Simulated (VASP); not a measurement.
# Si3O2 (P321) in VASP: notebook

Si3O2 is run at these levels: PBE; tasks: single point, relaxation of cell and atoms.

Program: VASP 6.6.1. These are calculated values, not measurements. Logs are shortened: lines on timing, memory, paths and dates and some standing lists are left out, and cuts for length are marked.

### Step 1. The cell of the first run

Symmetry: P321, No. 150, trigonal system. Conventional cell: a = 4.345 Å, b = 4.345 Å, c = 4.932 Å, α = 90.00°, β = 90.00°, γ = 120.00°. Si (site symmetry 2) has 2 O at 1.91 Å and 4 Si at 2.39 Å within 2.5 Å. O (site symmetry 3) has 3 Si at 1.91 Å within 2.5 Å.

### Step 2. Single point, PBE

INCAR

```
PREC = Accurate
ENCUT = 910
EDIFF = 1E-6
ISMEAR = 0
SIGMA = 0.1
LREAL = False
LASPH = True
NELM = 120
ALGO = Normal
ISIF = 2
LWAVE = False
LCHARG = False
GGA = PE
NBANDS = 20
GGA_COMPAT = False
```

KPOINTS

```
Automatic mesh
0
Gamma
  6 6 4
```

POSCAR

```
Si3O2
1.0
    4.3450349850      0.0000000000      0.0000000000
   -2.1725174925      3.7629106773      0.0000000000
    0.0000000000      0.0000000000      4.9321374501
Si O
3 2
Direct
    0.3688002386      0.3688002386      0.0000000000
    0.6311997614      0.0000000000      0.0000000000
    0.0000000000      0.6311997614      0.0000000000
    0.3333333333      0.6666666667      0.2690267236
    0.6666666667      0.3333333333      0.7309732764
```

Potentials or basis: VASP PAW PBE potentials, release 64 (Si, O_h).

Started as:

```
cat potpaw_PBE.64/Si/POTCAR potpaw_PBE.64/O_h/POTCAR > POTCAR
mpirun -np 1 vasp_std > vasp.out
```

OUTCAR:

```text
PREC = Accurate
   ENCUT = 910
   EDIFF = 1E-6
   ISMEAR = 0
   LREAL = False
   LASPH = True
   NELM = 120
   ISIF = 2
   GGA = PE

 ion  position               nearest neighbor table
   1  0.369  0.369  0.000-   4 1.91   5 1.91   2 2.39   2 2.39   3 2.39   3 2.39   3 2.78   2 2.78

   2  0.631  0.000  0.000-   5 1.91   4 1.91   3 2.39   1 2.39   1 2.39   3 2.39   1 2.78   3 2.78

   3  0.000  0.631  0.000-   4 1.91   5 1.91   2 2.39   2 2.39   1 2.39   1 2.39   1 2.78   2 2.78

   4  0.333  0.667  0.269-   3 1.91   2 1.91   1 1.91
   5  0.667  0.333  0.731-   2 1.91   3 1.91   1 1.91

  LATTYP: Found a hexagonal cell.
 ALAT       =     4.3450349850
 C/A-ratio  =     1.1351203079

  Lattice vectors:

 A1 = (   4.3450349850,   0.0000000000,   0.0000000000)
 A2 = (  -2.1725174925,   3.7629106773,   0.0000000000)
 A3 = (   0.0000000000,   0.0000000000,   4.9321374501)

Analysis of symmetry for initial positions (statically):
=====================================================================
 Subroutine PRICEL returns:
 Original cell was already a primitive cell.

 Routine SETGRP: Setting up the symmetry group for a
 hexagonal supercell.

 Subroutine GETGRP returns: Found  6 space group operations
 (whereof  6 operations were pure point group operations)
 out of a pool of 24 trial point group operations.

The static configuration has the point symmetry D_3 .

Analysis of symmetry for dynamics (positions and initial velocities):
=====================================================================
 Subroutine PRICEL returns:
 Original cell was already a primitive cell.

 Routine SETGRP: Setting up the symmetry group for a
 hexagonal supercell.

 Subroutine GETGRP returns: Found  6 space group operations
 (whereof  6 operations were pure point group operations)
 out of a pool of 24 trial point group operations.

The dynamic configuration has the point symmetry D_3 .

 Subroutine INISYM returns: Found  6 space group operations
 (whereof  6 operations are pure point group operations),
 and found     1 'primitive' translations

----------------------------------------------------------------------------------------

                                     Primitive cell

  volume of cell :      80.6403

  direct lattice vectors                    reciprocal lattice vectors
     4.345034985  0.000000000  0.000000000     0.230147744  0.132875862  0.000000000
    -2.172517492  3.762910677  0.000000000     0.000000000  0.265751724  0.000000000
     0.000000000  0.000000000  4.932137450     0.000000000  0.000000000  0.202751852

  length of vectors
     4.345034985  4.345034985  4.932137450     0.265751724  0.265751724  0.202751852

  position of ions in fractional coordinates (direct lattice)
     0.368800239  0.368800239  0.000000000
     0.631199761  0.000000000  0.000000000
     0.000000000  0.631199761  0.000000000
     0.333333333  0.666666667  0.269026724
     0.666666667  0.333333333  0.730973276

  ion indices of the primitive-cell ions
   primitive index   ion index
                 1           1
                 2           2
                 3           3
                 4           4
                 5           5

----------------------------------------------------------------------------------------

 KPOINTS: Automatic mesh

Automatic generation of k-mesh.
 Grid dimensions read from file:
 generate k-points for:    6    6    4

 Generating k-lattice:

  Cartesian coordinates                     Fractional coordinates (reciprocal lattice)
     0.038357957  0.022145977  0.000000000     0.166666667 -0.000000000  0.000000000
     0.000000000  0.044291954  0.000000000     0.000000000  0.166666667  0.000000000
     0.000000000  0.000000000  0.050687963     0.000000000  0.000000000  0.250000000

  Length of vectors
     0.044291954  0.044291954  0.050687963

  Shift w.r.t. Gamma in fractional coordinates (k-lattice)
     0.000000000  0.000000000  0.000000000

 Subroutine IBZKPT returns following result:
 ===========================================

 Found     24 irreducible k-points:

 Following reciprocal coordinates:
            Coordinates               Weight
  0.000000  0.000000  0.000000      1.000000
  0.166667 -0.000000  0.000000      6.000000
  0.333333 -0.000000  0.000000      6.000000
  0.500000 -0.000000  0.000000      3.000000
  0.166667  0.166667  0.000000      6.000000
  0.333333  0.166667  0.000000     12.000000
[... 16 lines left out ...]
  0.333333  0.166667  0.500000     12.000000
  0.333333  0.333333  0.500000      2.000000
   k-points           NKPTS =     24   k-points in BZ     NKDIM =     24   number of bands    NBANDS=     20
   number of dos      NEDOS =    301   number of ions     NIONS =      5
   total plane-waves  NPLWV = 115200
   dimension x,y,z NGX =    48 NGY =   48 NGZ =   50
   dimension x,y,z NGXF=    96 NGYF=   96 NGZF=  100
   ions per type =               3   2
   NGX,Y,Z   is equivalent  to a cutoff of  18.37, 18.37, 16.85 a.u.
   NGXF,Y,Z  is equivalent  to a cutoff of  36.73, 36.73, 33.71 a.u.
 SYSTEM =  unknown system
   PREC   = accura    normal or accurate (medium, high low for compatibility)
   ISTART =      0    job   : 0-new  1-cont  2-samecut
   ICHARG =      2    charge: 1-file 2-atom 10-const
   ISPIN  =      1    spin polarized calculation?
   LNONCOLLINEAR =      F non collinear calculations
   LSORBIT =      F    spin-orbit coupling
   LASPH  =      T    aspherical Exc in radial PAW
   ENCUT  =  910.0 eV  66.88 Ry    8.18 a.u.  10.69 10.69 12.13*2*pi/ulx,y,z
   NELM   =    120;   NELMIN=  2; NELMDL= -5     # of ELM steps
   EDIFF  = 0.1E-05   stopping-criterion for ELM
   LREAL  =      F    real-space projection
   EDIFFG = 0.1E-04   stopping-criterion for IOM
   NSW    =      0    number of steps for IOM
   IBRION =     -1    ionic relax: 0-MD 1-quasi-New 2-CG
   NFREE  =      0    steps in history (QN), initial steepest desc. (CG)
   ISIF   =      2    stress and relaxation
   ISYM   =      2    0-nonsym 1-usesym 2-fastsym
   POTIM  = 0.5000    time-step for ionic-motion
   TEBEG  =    0.0;   TEEND  =   0.0 temperature during run
   PSTRESS=    0.0 pullay stress
   NELECT =      24.0000    total number of electrons
   NUPDOWN=      -1.0000    fix difference up-down
   EMIN   =  10.00;   EMAX   =-10.00  energy-range for DOS
   EFERMI =   0.00;   METHOD = LEGACY
   ISMEAR =     0;   SIGMA  =   0.10  broadening in eV -4-tet -1-fermi 0-gaus
   EFERMI_NEDOS =   21; number of points for ismear=-14 and -15
   IALGO  =     38    algorithm
   IMIX   =      4    mixing-type and parameters
     AMIX     =   0.40;   BMIX     =  1.00
     AMIX_MAG =   1.60;   BMIX_MAG =  1.00
  volume/ion in A,a.u.               =      16.13       108.84
  Fermi-wavevector in a.u.,A,eV,Ry     =   1.093019  2.065507 16.254758  1.194691
  Thomas-Fermi vector in A             =   2.229296
   LORBIT       =      0    0 simple, 1 ext, 2 COOP (PROOUT), +10 PAW based schemes
   GGA     = PE    functional components
   LHFCALC =     F    Hartree Fock is set to
   AEXX    =    0.0000 exact exchange contribution
   IVDW    =     0    specifies the selected vdW correction
   LEPSILON=     F    determine dielectric tensor
   LRPA    =     F    only Hartree local field effects (RPA)
 non-spin polarized calculation
 Gauss-broadening in eV      SIGMA  =   0.10
  energy-cutoff  :      910.00
  volume of cell :       80.64
 maximum number of plane-waves:      5100
 NGX is ok and might be reduce to    48
   NGX = 21   NGY = 21   NGZ = 25

 number of electron      24.0000000 magnetization

 Free energy of the ion-electron system (eV)
  ---------------------------------------------------
  ext. energy  EPLUGINS =         0.00000000
  ---------------------------------------------------
  free energy    TOTEN  =       -27.51498686 eV

  energy without entropy =      -27.50877325  energy(sigma->0) =      -27.51188006

 E-fermi :   4.8411     XC(G=0):  -9.0174

 val. band max:        4.8188734348   @ k =   0.3333   0.3333   0.2500
 cond. band min:       4.8491005617   @ k =   0.3333   0.3333   0.5000
 fundamental gap:      0.0302271269
 Fermi energy:         4.8410887893

 k-point     1 :       0.0000    0.0000    0.0000
  band No.  band energies     occupation
      1     -15.6581      2.00000
      2     -14.8573      2.00000
      3      -5.8363      2.00000
      4      -1.9717      2.00000
      5      -1.9717      2.00000
      6      -1.4011      2.00000
[... 12 lines left out ...]
     19      11.7014      0.00000
     20      14.5218      0.00000

 k-point     2 :       0.1667   -0.0000    0.0000
  band No.  band energies     occupation
      1     -15.5934      2.00000
      2     -14.8876      2.00000
      3      -5.7686      2.00000
      4      -2.8917      2.00000
      5      -2.3215      2.00000
      6      -1.3566      2.00000
[... 12 lines left out ...]
     19      11.7075      0.00000
     20      13.9774      0.00000

 k-point     3 :       0.3333   -0.0000    0.0000
  band No.  band energies     occupation
      1     -15.4344      2.00000
      2     -14.9767      2.00000
      3      -5.5350      2.00000
      4      -4.0575      2.00000
      5      -2.7712      2.00000
      6      -1.5790      2.00000
[... 12 lines left out ...]
     19      11.8089      0.00000
     20      12.8982      0.00000

 k-point     4 :       0.5000   -0.0000    0.0000
  band No.  band energies     occupation
      1     -15.3140      2.00000
      2     -15.0615      2.00000
      3      -5.1990      2.00000
      4      -4.7536      2.00000
      5      -2.9445      2.00000
      6      -1.6136      2.00000
[... 12 lines left out ...]
     19      12.0945      0.00000
     20      13.0705      0.00000

 k-point     5 :       0.1667    0.1667    0.0000
  band No.  band energies     occupation
      1     -15.4803      2.00000
      2     -14.9483      2.00000
      3      -5.6133      2.00000
      4      -3.5432      2.00000
      5      -3.1576      2.00000
      6      -1.0198      2.00000
[... 12 lines left out ...]
     19      11.5086      0.00000
     20      13.0309      0.00000

 k-point     6 :       0.3333    0.1667    0.0000
  band No.  band energies     occupation
      1     -15.3179      2.00000
      2     -15.0573      2.00000
      3      -5.2415      2.00000
      4      -4.4301      2.00000
      5      -3.6190      2.00000
      6      -1.1409      2.00000
[... 12 lines left out ...]
     19      11.9559      0.00000
     20      12.8632      0.00000

 k-point     7 :       0.3333    0.3333    0.0000
  band No.  band energies     occupation
      1     -15.1785      2.00000
      2     -15.1785      2.00000
      3      -4.7189      2.00000
      4      -4.5175      2.00000
      5      -4.5175      2.00000
      6      -0.8994      2.00000
[... 12 lines left out ...]
     19      13.0327      0.00000
     20      13.2333      0.00000
[... 277 lines left out ...]
 k-point    20 :       0.3333   -0.0000    0.5000
  band No.  band energies     occupation
      1     -15.3807      2.00000
      2     -15.0184      2.00000
      3      -5.6491      2.00000
      4      -4.2359      2.00000
      5      -2.6511      2.00000
      6      -1.5847      2.00000
[... 12 lines left out ...]
     19      11.7267      0.00000
     20      12.8629      0.00000

 k-point    21 :       0.5000   -0.0000    0.5000
  band No.  band energies     occupation
      1     -15.2786      2.00000
      2     -15.0799      2.00000
      3      -5.2981      2.00000
      4      -4.9641      2.00000
      5      -2.8221      2.00000
      6      -1.6558      2.00000
[... 12 lines left out ...]
     19      12.0823      0.00000
     20      13.5315      0.00000

 k-point    22 :       0.1667    0.1667    0.5000
  band No.  band energies     occupation
      1     -15.4204      2.00000
      2     -14.9989      2.00000
      3      -5.7179      2.00000
      4      -3.7815      2.00000
      5      -3.0471      2.00000
      6      -1.0326      2.00000
[... 12 lines left out ...]
     19      12.0020      0.00000
     20      13.4120      0.00000

 k-point    23 :       0.3333    0.1667    0.5000
  band No.  band energies     occupation
      1     -15.2821      2.00000
      2     -15.0763      2.00000
      3      -5.3581      2.00000
      4      -4.6195      2.00000
      5      -3.6258      2.00000
      6      -0.9523      2.00000
[... 12 lines left out ...]
     19      12.3914      0.00000
     20      13.1175      0.00000

 k-point    24 :       0.3333    0.3333    0.5000
  band No.  band energies     occupation
      1     -15.1689      2.00000
      2     -15.1689      2.00000
      3      -4.7540      2.00000
      4      -4.7540      2.00000
      5      -4.6169      2.00000
      6      -0.9490      2.00000
[... 12 lines left out ...]
     19      13.3168      0.00000
     20      13.3168      0.00000

------------------------ aborting loop because EDIFF is reached ----------------------------------------

  FORCE on cell =-STRESS in cart. coord.  units (eV):
  Direction    XX          YY          ZZ          XY          YZ          ZX
  --------------------------------------------------------------------------------------
  -------------------------------------------------------------------------------------
  Total        0.0005666      0.0005666      0.0629835      0.0000000      0.0000000      0.0000000
  in kB        0.0112576      0.0112576      1.2513671      0.0000000      0.0000000      0.0000000
  external PRESSURE =       0.4246275 kB  Pullay stress =       0.0000000 kB

 VOLUME and BASIS-vectors are now :
 -----------------------------------------------------------------------------
  energy-cutoff  :      910.00
  volume of cell :       80.64
      direct lattice vectors                 reciprocal lattice vectors
     4.345034985  0.000000000  0.000000000     0.230147744  0.132875862  0.000000000
    -2.172517492  3.762910677  0.000000000     0.000000000  0.265751724  0.000000000
     0.000000000  0.000000000  4.932137450     0.000000000  0.000000000  0.202751852

 POSITION                                       TOTAL-FORCE (eV/Angst)
 -----------------------------------------------------------------------------------
      0.80122      1.38776      0.00000         0.004908      0.008501      0.000000
      2.74259      0.00000      0.00000        -0.009816      0.000000      0.000000
     -1.37129      2.37515      0.00000         0.004908     -0.008501      0.000000
     -0.00000      2.50861      1.32688         0.000000      0.000000      0.014975
      2.17252      1.25430      3.60526         0.000000      0.000000     -0.014975
 -----------------------------------------------------------------------------------
    total drift:                                0.000000      0.000000      0.000000

  FREE ENERGIE OF THE ION-ELECTRON SYSTEM (eV)
  ---------------------------------------------------
  free  energy   TOTEN  =       -27.5149868579 eV

  energy  without entropy=      -27.5087732543  energy(sigma->0) =      -27.51188006
```

Run time: 85 s. Hardware: 1 thread of Intel Xeon Platinum 8488C (Sapphire Rapids), shared host; peak memory 0.33 GiB.

What came out:

```
Free energy            : -27.5150 eV
Pressure               : 0.0 GPa
Largest force          : 0.015 eV/Å
Band gap on the k mesh : zero (band 12 reaches 4.88 eV, above the bottom of band 13 at 4.70 eV)
```

Forces in eV/Å, atoms in the order of the input:
```
Si   0.005  0.009  0.000
Si  -0.010  0.000  0.000
Si   0.005 -0.009  0.000
O    0.000  0.000  0.015
O    0.000  0.000 -0.015
```

Stress tensor (GPa, compression positive):
```
0.00 0.00 0.00
0.00 0.00 0.00
0.00 0.00 0.13
```

Caveat: the cutoff is under 1.25 times the usual one of these potentials, so pressure, stress and relaxed cells hold a basis-set (Pulay) error.

### Step 3. Relaxation of cell and atoms, PBE

This run uses another cell than the first one, of 11.38 Å³/atom, 0.706 times its volume.

INCAR

```
SYSTEM = Si3O2
ALGO = Normal ; EDIFF = 1E-7
EDIFFG = -0.04 ; ENCUT = 910
GGA = PE ; GGA_COMPAT = .False.
IBRION = 2 ; ISIF = 3
ISMEAR = 0 ; LASPH = .True.
LCHARG = .False. ; LREAL = .False.
LWAVE = .False. ; NELM = 120
NELMIN = 4 ; NSW = 90
PREC = Accurate ; SIGMA = 0.1
```

KPOINTS

```
k-points
0
Gamma
  6 6 4
  0 0 0
```

POSCAR

```
Si3O2
1.0
    3.4779461800      0.0000000000      0.0000000000
   -1.7389730900      3.0119897400      0.0000000000
    0.0000000000      0.0000000000      5.4320498600
Si O
3 2
Direct
    0.2499999900      0.2499999900      0.0000000000
    0.7500000100      0.0000000000      0.0000000000
    0.0000000000      0.7500000100      0.0000000000
    0.3333333300      0.6666666700      0.2500000000
    0.6666666700      0.3333333300      0.7500000000
```

Potentials or basis: VASP PAW PBE potentials, release 64 (Si, O_h).

Started as:

```
cat potpaw_PBE.64/Si/POTCAR potpaw_PBE.64/O_h/POTCAR > POTCAR
mpirun -np 1 vasp_std > vasp.out
```

Wall time 8.7 min (1 thread of Intel Xeon 6975P-C (Granite Rapids), shared host); peak memory 0.28 GiB.

It converged, with:

| Quantity | Value |
| --- | --- |
| Free energy | -26.9761 eV |
| Relaxed volume | 14.49 Å³/atom |
| Relaxed cell | a = 4.206 Å, b = 4.206 Å, c = 4.730 Å, α = 90.00°, β = 90.00°, γ = 120.00° |
| Space group after relaxing (to 0.05 Å) | P321 (No. 150) |
| Energy gained by relaxing | 6299.7 meV/atom |
| Ionic steps | 29 |
| Pressure after relaxing | 0.1 GPa |
| Largest force after relaxing | 0.034 eV/Å |
| Band gap on the k mesh | zero (band 12 reaches 6.13 eV, above the bottom of band 13 at 5.22 eV) |

Forces in eV/Å, atoms in the order of the input:
```
Si   0.017  0.029  0.000
Si  -0.034  0.000  0.000
Si   0.017 -0.029  0.000
O    0.000  0.000 -0.033
O    0.000  0.000  0.033
```

The path:
| step | energy change (eV) | largest force (eV/Å) | pressure (GPa) | volume (Å³) |
| --- | --- | --- | --- | --- |
| 1 | 0.0000 | 64.7731 | 193.86 | 56.90 |
| 2 | 15.2066 | 23.9371 | -14.31 | 229.93 |
| 3 | 26.8485 | 1.6525 | -30.47 | 301.93 |
| 4 | 17.5949 | 1.2954 | -32.08 | 268.01 |
| 5 | 11.8776 | 1.1730 | -31.28 | 248.59 |
| 6 | 10.0902 | 3.5378 | -28.41 | 239.16 |
| 7 | 90.6134 | 222.3373 | 626.55 | 43.11 |
| 8 | 8.0287 | 26.8063 | -11.66 | 195.02 |
| 9 | 4.9495 | 41.5834 | 3.26 | 159.31 |
| 10 | -6.1410 | 35.4985 | 4.73 | 129.66 |
| 11 | -16.1886 | 36.1373 | 103.56 | 62.02 |
| 12 | -9.9337 | 36.3554 | 209.55 | 48.07 |
| 13 | -20.0819 | 13.0347 | 167.77 | 47.58 |
| 14 | -20.0992 | 13.4696 | 168.87 | 47.54 |
| 15 | -25.8755 | 7.3316 | 96.09 | 53.05 |
| 16 | -30.1742 | 2.7232 | 29.10 | 62.64 |
| 17 | -30.8054 | 2.9606 | 10.32 | 67.60 |
| 18 | -30.8755 | 3.0022 | 3.03 | 70.20 |
| 19 | -30.8727 | 3.0051 | 1.76 | 70.71 |
| 20 | -31.0435 | 2.4581 | 0.74 | 71.04 |
| 21 | -31.3631 | 1.1779 | -1.32 | 72.04 |
| 22 | -31.4416 | 0.4271 | -2.28 | 74.01 |
| 23 | -31.4747 | 0.1747 | -2.26 | 73.40 |
| 24 | -31.4760 | 0.2577 | -2.23 | 73.25 |
| 25 | -31.4894 | 0.1631 | -0.80 | 72.67 |
| 26 | -31.4943 | 0.2016 | 0.68 | 72.09 |
| 27 | -31.4969 | 0.1080 | 0.42 | 72.22 |
| 28 | -31.4985 | 0.0476 | 0.04 | 72.42 |
| 29 | -31.4987 | 0.0338 | 0.06 | 72.45 |

Final structure:
```
Si O
1.0
     4.20563    0.00000    0.00000
    -2.10282    3.64218    0.00000
     0.00000    0.00000    4.72997
Si O
3 2
Direct
  0.35786 0.35786 0.00000
  0.64214 0.00000 0.00000
  0.00000 0.64214 0.00000
  0.33333 0.66667 0.28553
  0.66667 0.33333 0.71447
```

Levels at points of the mesh, in eV from the Fermi level:
```tsv
k point	band 8	band 9	band 10	band 11	band 12	band 13	band 14	band 15	band 16
(0.00, 0.00, 0.00)	-5.82	-5.19	-3.49	-1.82	-1.82	-0.83	1.43	1.43	3.99
(0.50, 0.00, 0.00)	-5.29	-4.53	-2.47	-1.95	-0.58	1.45	3.31	3.98	4.62
(0.00, 0.00, 0.50)	-5.90	-4.39	-2.85	-2.02	-2.02	-0.03	1.19	1.19	2.41
(0.50, 0.00, 0.50)	-5.65	-4.09	-2.27	-1.66	-0.42	1.26	2.81	3.86	4.45
```

Caveat: the cutoff is under 1.25 times the usual one of these potentials, so pressure, stress and relaxed cells hold a basis-set (Pulay) error; the volume moved by over 15 % at a fixed basis, so the end points are rough.
